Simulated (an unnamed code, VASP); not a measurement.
**Two plane-wave programs on Cu**

INCAR

```
PREC = Accurate
ENCUT = 520
EDIFF = 1E-6
ISMEAR = -1
SIGMA = 0.1
LREAL = F
LASPH = T
NELM = 100
ALGO = Normal
ISIF = 2
LWAVE = F
LCHARG = T
LELF = T
LVHAR = T
NBANDS = 12
```

The input KPOINTS:

```
Automatic mesh
0
Gamma
  4 4 4
```

The input POSCAR:

```
Cu
1.0
    0.0000000000      1.7588202533      1.7588202533
    1.7588202533      0.0000000000      1.7588202533
    1.7588202533      1.7588202533      0.0000000000
Cu
1
Direct
    0.0000000000      0.0000000000      0.0000000000
```

Input for the unnamed code:

```yaml
crystal:
  lattice:
    - [0.0, 1.7588202533, 1.7588202533]
    - [1.7588202533, 0.0, 1.7588202533]
    - [1.7588202533, 1.7588202533, 0.0]
  atoms:
    - { symbol: Cu, position: [0.0, 0.0, 0.0] }
hamiltonian:
  xc: lda
  pseudopotentials:
    kind: paw
    paw:
      Cu: "pseudopotentials/Cu.paw"
basis:
  ecutwfc: 420
  fft_grid_basis: typed
kpoints:
  mp_grid: { grid: [4, 4, 4], shift: [0, 0, 0] }
magnetization:
  spin_polarized: false
scf:
  occupations: { method: fermi_dirac, width: 0.1 }
  lower_state_search: "off"
output:
  stress: true
```

Alike in both runs: task single point; functional LDA; k mesh 4 × 4 × 4; occupations fermi-dirac, width 0.1 eV; no spin polarisation.

|  | VASP | unnamed code |
| --- | --- | --- |
| version | VASP 6.6.1 | unnamed code |
| potentials or method | VASP PAW LDA potentials, release 64 (Cu), cutoff 520 eV | plane waves (420 eV) with PAW, scalar-relativistic |
| valence electrons in the cell | 11 | 19 |

|  | VASP | unnamed code | unnamed code less VASP |
| --- | --- | --- | --- |
| pressure (GPa) | 3.2 | 2.5 | -0.76 |

LDA's correlation is that of Perdew and Zunger in VASP and of Perdew and Wang (1992) in the unnamed code. VASP's potentials hold 11 valence electrons a cell and the unnamed code's 19, so a difference there can come from the potentials and not from the codes.

The k mesh is coarse, so the values compare programs but aren't converged.

Cost of the runs:

|  | unnamed code | VASP |
| --- | --- | --- |
| wall time | 0.43 s | not given |
| run on | 2 threads | 1 core |
| processor | Arm Neoverse N1 | AMD EPYC 7R13 (Zen 3) |
| launch command | `dft run input.yaml --threads 2 --pin off --max-ram 5120MiB --backend cpu --events-out ev --progress --plain --runs-dir out` | `mpirun -np 1 vasp_std > vasp.out` |

Each run was timed once on a shared host, so it is rough. A run may also have computed things that aren't shown. The unnamed code was a development build. These times show the scale of the cost.
